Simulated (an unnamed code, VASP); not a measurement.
## ZrVOs3: VASP beside the unnamed code

File POSCAR:

```
ZrVOs3
1.0
    4.4454548418      0.0000000000      0.0000000000
    0.0000000000      4.4454548418      0.0000000000
    0.0000000000      0.0000000000      4.4454548418
Zr V Os
1 1 3
Direct
    0.0000000000      0.0000000000      0.0000000000
    0.5000000000      0.5000000000      0.5000000000
    0.0000000000      0.5000000000      0.5000000000
    0.5000000000      0.0000000000      0.5000000000
    0.5000000000      0.5000000000      0.0000000000
```

The input INCAR.step1:

```
ALGO     = Normal         # electronic algorithm
EDIFF    = 1E-4           # SCF threshold, eV
ENCUT    = 600            # plane-wave cutoff, eV
GGA      = PE             # functional
ISMEAR   = 0              # smearing method
LASPH    = True           # aspherical terms in the spheres
LCHARG   = False          # write CHGCAR
LREAL    = False          # projectors in reciprocal space
LWAVE    = True           # write WAVECAR
NELM     = 80             # most SCF steps
PREC     = Accurate       # precision mode
SIGMA    = 0.1            # smearing width, eV
```

INCAR.step2

```
ALGO     = Normal         # electronic algorithm
EDIFF    = 1E-6           # SCF threshold, eV
EDIFFG   = -0.01          # ionic threshold
ENCUT    = 600            # plane-wave cutoff, eV
IBRION   = 2              # ionic algorithm
ISIF     = 3              # what is computed and relaxed
ISMEAR   = 0              # smearing method
ISTART   = 1            
LASPH    = True           # aspherical terms in the spheres
LCHARG   = False          # write CHGCAR
LMIXTAU  = True         
LREAL    = False          # projectors in reciprocal space
LWAVE    = False          # write WAVECAR
METAGGA  = R2SCAN         # meta-GGA
NELM     = 80             # most SCF steps
NSW      = 100            # ionic steps
PREC     = Accurate       # precision mode
SIGMA    = 0.1            # smearing width, eV
```

The input KPOINTS:

```
k-points
0
Gamma
  8 8 8
```

Input for the unnamed code:

```yaml
crystal:
  lattice:
    - [4.4454548418, 0.0, 0.0]
    - [0.0, 4.4454548418, 0.0]
    - [0.0, 0.0, 4.4454548418]
  atoms:
    - { symbol: Zr, position: [0.0, 0.0, 0.0] }
    - { symbol: V, position: [0.5, 0.5, 0.5] }
    - { symbol: Os, position: [0.0, 0.5, 0.5] }
    - { symbol: Os, position: [0.5, 0.0, 0.5] }
    - { symbol: Os, position: [0.5, 0.5, 0.0] }
basis:
  ecutwfc: 500
kpoints:
  mp_grid: { grid: [8, 8, 8] }
hamiltonian:
  xc: r2scan
scf:
  occupations: { method: gaussian, width: 0.1 }
output:
  forces: true
  stress: true
  eigenvalues: true
relax:
  adjacent_minimum: "off"
  f_tol: 0.01
  max_steps: 80
  cell: { stress_tol: 0.05 }
```

Alike in both runs: task relaxation of cell and atoms; functional r2SCAN; k mesh 8 × 8 × 8; occupations gaussian, width 0.1 eV; no spin polarisation.

|  | VASP | unnamed code |
| --- | --- | --- |
| version | VASP 6.6.1 | unnamed code |
| potentials or method | VASP PAW PBE potentials, release 64 (Zr_sv, V_sv, Os) | scalar-relativistic, plane waves, PAW |
| plane-wave cutoff (eV) | 600 | 500 |
| valence electrons in the cell | 49 | 73 |

```csv
,VASP,unnamed code,unnamed code less VASP
"gap on the k mesh at the Fermi level, each at its own relaxed structure (eV)",none,none,-
relaxed volume (Å³/atom),17.69,17.56,-0.135
relaxed length of the cell vector where the two differ most in proportion (Å),4.456,4.445,-0.0114
```

VASP's potentials were made for PBE, not for r2SCAN. A gap of «none» marks a metal or a gap that the smearing closes. VASP's potentials hold 49 valence electrons a cell and the unnamed code's 73, so a difference there can come from the potentials and not from the codes.

Spin-orbit coupling is off throughout.

Run times:

- unnamed code: 83 s of wall time on 1 thread of an Arm Neoverse V2, started by `dft run input.yaml --threads 1 --pin off --max-ram 2560MiB --backend cpu --events-out ev --progress --plain --runs-dir out`.

Each run was timed once on a shared host, so it is rough. The unnamed code's time covers its whole relaxation, of 4 steps. The unnamed code was a development build.
